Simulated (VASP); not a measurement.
Wanted: the native input for a VASP 6.6.1 run.

| Property | Result |
| --- | --- |
| Task | single point |
| Functional | PBE |
| Potentials or basis | VASP PAW PBE potentials, release 64 (Hf_pv, Ge_d, O) |
| Cutoff | 520 eV |
| k mesh | 1 × 1 × 1 |
| Occupations | fermi-dirac, width 0.01 eV |
| Spin | no spin polarisation |
| Dipole correction | no |
| Further INCAR settings | ALGO = Normal; EDIFF = 1e-06; NBANDS = 104 |

The structure of Hf7GeO15 (a cell with a defect) lies in POSCAR:

```
Hf7GeO15
1.0
   -3.6047748000      3.6047748000      5.2647067900
    3.6047748000     -3.6047748000      5.2647067900
    3.6047748000      3.6047748000     -5.2647067900
Hf Ge O
7 1 15
Direct
   -0.0557759220     -0.0363764127      0.4487452443
    0.0284276030      0.4810892443     -0.0213170494
    0.4842513724     -0.0517285539     -0.0828304582
   -0.0069691640      0.0191466917     -0.0329662639
   -0.0017022034      0.4524363050      0.4617291104
    0.4690764453     -0.0411469913      0.4549750577
    0.4882114165      0.4949413955     -0.0414205022
    0.6157995207      0.5180260621      0.5608231991
    0.1197183685      0.3162973502      0.7008447659
    0.1536926817      0.8145699096      0.3673772749
    0.6241303265      0.8230388300      0.7052491683
    0.5175534374      0.1856373666      0.8456079867
    0.3639821604      0.6187980633      0.1810279293
    0.8505653791      0.1049670315      0.2093371276
    0.9632358278      0.6607481845      0.7907278453
    0.0620040290      0.3771035919      0.1976549856
    0.1848841238      1.0051098220      0.8339141621
    0.7183245031      0.5468739239      0.8857008547
    0.5927547542      0.9016325799      0.2140158693
    0.2819610680      0.1030457994      0.3026234310
    0.3282855462      0.6129712535      0.7172283567
    0.8282021974      0.1206300464      0.7059604647
    0.7926229591      0.6265195161      0.3345578090
```

One way to write it, as run:

INCAR

```
SYSTEM = Hf7GeO15
PREC = Accurate
ENCUT = 520
EDIFF = 1E-6
ISMEAR = -1
SIGMA = 0.01
LREAL = .False.
LASPH = .True.
NELM = 120
ALGO = Normal
ISIF = 2
LWAVE = .False.
LCHARG = .False.
GGA = PE
NBANDS = 104
GGA_COMPAT = .False.
```

KPOINTS

```
Automatic mesh
0
Gamma
  1 1 1
  0 0 0
```

Potentials or basis: VASP PAW PBE potentials, release 64 (Hf_pv, Ge_d, O).

Launch:

```bash
$ cat potpaw_PBE.64/Hf_pv/POTCAR potpaw_PBE.64/Ge_d/POTCAR potpaw_PBE.64/O/POTCAR > POTCAR
$ mpirun -np 1 vasp_gam > vasp.out
```

Results of the run:

```yaml
Pressure: 0.4 GPa
Largest_force: 0.161 eV/Å
```

Caveat: the k points lie up to 1.06 Å⁻¹ apart, too coarse for converged energies, forces and pressures.

It took 2.4 min on 1 thread of Intel Xeon 8259CL, with other jobs on the host, peak memory 0.41 GiB.
